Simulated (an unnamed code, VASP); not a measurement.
SiC: VASP beside the unnamed code

Contents of INCAR:

```
SYSTEM = SiC
ALGO = Normal ; EDIFF = 1E-6
ENCUT = 520 ; ISIF = 2
ISMEAR = 0 ; LASPH = .True.
LCHARG = .True. ; LELF = .True.
LREAL = .False. ; LVHAR = .True.
LWAVE = .False. ; NBANDS = 16
NELM = 80 ; PREC = Accurate
SIGMA = 0.05
```

KPOINTS

```
k-points
0
Gamma
  12 12 6
  0 0 0
```

POSCAR

```
SiC
1.0
    2.9787958993      0.0000000000      0.0000000000
   -1.4893979497      2.5797129215      0.0000000000
    0.0000000000      0.0000000000      5.2802136111
Si C
2 2
Direct
    0.3333333333      0.6666666667      0.0046041256
    0.6666666667      0.3333333333      0.5046041256
    0.3333333333      0.6666666667      0.3504926021
    0.6666666667      0.3333333333      0.8504926021
```

Input for the unnamed code:

```yaml
crystal:
  lattice:
    - [2.9787958993, 0.0, 0.0]
    - [-1.4893979497, 2.5797129215, 0.0]
    - [0.0, 0.0, 5.2802136111]
  atoms:
    - { symbol: Si, position: [0.3333333333, 0.6666666667, 0.0046041256] }
    - { symbol: Si, position: [0.6666666667, 0.3333333333, 0.5046041256] }
    - { symbol: C, position: [0.3333333333, 0.6666666667, 0.3504926021] }
    - { symbol: C, position: [0.6666666667, 0.3333333333, 0.8504926021] }
basis:
  ecutwfc: 520.0
kpoints:
  mp_grid: { grid: [12, 12, 6] }
hamiltonian:
  xc: lda
  pseudopotentials: { kind: paw, paw: { folder: soft_1 } }
scf:
  occupations: { method: gaussian, width: 0.05 }
output:
  forces: true
  stress: true
  eigenvalues: true
```

Alike in both runs: task single point; functional LDA; k mesh 12 × 12 × 6; occupations gaussian, width 0.05 eV; no spin polarisation.

|  | VASP | unnamed code |
| --- | --- | --- |
| version | VASP 6.6.1 | unnamed code |
| potentials or method | VASP PAW LDA potentials, release 64 (Si, C), cutoff 520 eV | scalar-relativistic, plane waves, PAW |
| valence electrons in the cell | 16 | 16 |

The unnamed code gave:

* gap on the k mesh at the Fermi level (eV): 0.57
* least direct gap on the mesh (eV): 3.62
* pressure (GPa): -0.8
* traceless stress, the component that is largest in VASP (GPa): -19.93
* rms of the force components (eV/Å): 1.435

Task: Which values does VASP return?

Result: gap on the k mesh at the Fermi level (eV): 0.55; least direct gap on the mesh (eV): 3.61; pressure (GPa): -0.4; traceless stress, the component that is largest in VASP (GPa): -19.99; rms of the force components (eV/Å): 1.432.

LDA's correlation is that of Perdew and Zunger in VASP and of Perdew and Wang (1992) in the unnamed code. Atom by atom the forces differ by 0.003 eV/Å (rms over components).

Time and hardware:

- unnamed code: 9.6 s of wall time on 1 thread of an Arm Neoverse N1, started by `dft run input.yaml --threads 1 --pin off --max-ram 2048MiB --backend cpu --events-out ev --progress --plain --runs-dir out`.

Each run was timed once on a host shared with other jobs, which can slow it. A time includes anything else that the run computed. The unnamed code was a development build.
